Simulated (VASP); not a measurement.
Write the native input for VASP 6.6.1 that does the following.

| Quantity | Value |
| --- | --- |
| Task | single point |
| Functional | r2SCAN |
| Potentials or basis | VASP PAW PBE potentials, release 64 (Cu) |
| Cutoff | 520 eV |
| k mesh | 3 × 15 × 2 |
| Occupations | fermi-dirac, width 0.05 eV |
| Spin | no spin polarisation |
| Dipole correction | no |
| Further INCAR settings | ALGO = Normal; EDIFF = 1e-06; NBANDS = 12 |

Crystal: Cu.

```
Cu
1.0
    11.52013    0.00000    0.00000
     0.00000    2.25773    0.00000
    -4.57571    0.00000   21.64919
Cu
1
Direct
  0.50000 0.50000 0.50000
```

The input as run:

POSCAR

```
Cu
1.0
   11.5201281229      0.0000000000      0.0000003813
    0.0000000000      2.2577320438      0.0000000000
   -4.5757135956      0.0000000000     21.6491896019
Cu
1
Direct
    0.5000000003      0.5000000000      0.4999999998
```

INCAR.step1

```
PREC = Accurate
ENCUT = 520
ISMEAR = -1
SIGMA = 0.05
LREAL = F
LASPH = T
NELM = 100
NBANDS = 12
GGA = PE
ALGO = Normal
EDIFF = 1E-4
LWAVE = T
LCHARG = F
```

INCAR.step2

```
PREC = Accurate
ENCUT = 520
EDIFF = 1E-6
ISMEAR = -1
SIGMA = 0.05
LREAL = F
LASPH = T
NELM = 100
ALGO = Normal
ISIF = 2
LWAVE = F
LCHARG = F
METAGGA = R2SCAN
LMIXTAU = T
NBANDS = 12
ISTART = 1
```

KPOINTS

```
regular mesh
0
Gamma
  3 15 2
```

Potentials or basis: VASP PAW PBE potentials, release 64 (Cu).

Run with:

```bash
$ cat potpaw_PBE.64/Cu/POTCAR > POTCAR
$ cp INCAR.step1 INCAR
$ mpirun -np 1 vasp_std > vasp.out
$ cp INCAR.step2 INCAR
$ mpirun -np 1 vasp_std > vasp.out
```

It gave:

- Pressure: 0.0 GPa
- Band gap on the k mesh: zero (an odd number of electrons rules out a gap without spin polarisation)

Caveat: the PAW data sets were made with another functional, which shifts forces and pressure a little.

Run time: 38 min on 1 thread of AMD EPYC 7R13 (shared host), peak memory 0.75 GiB.
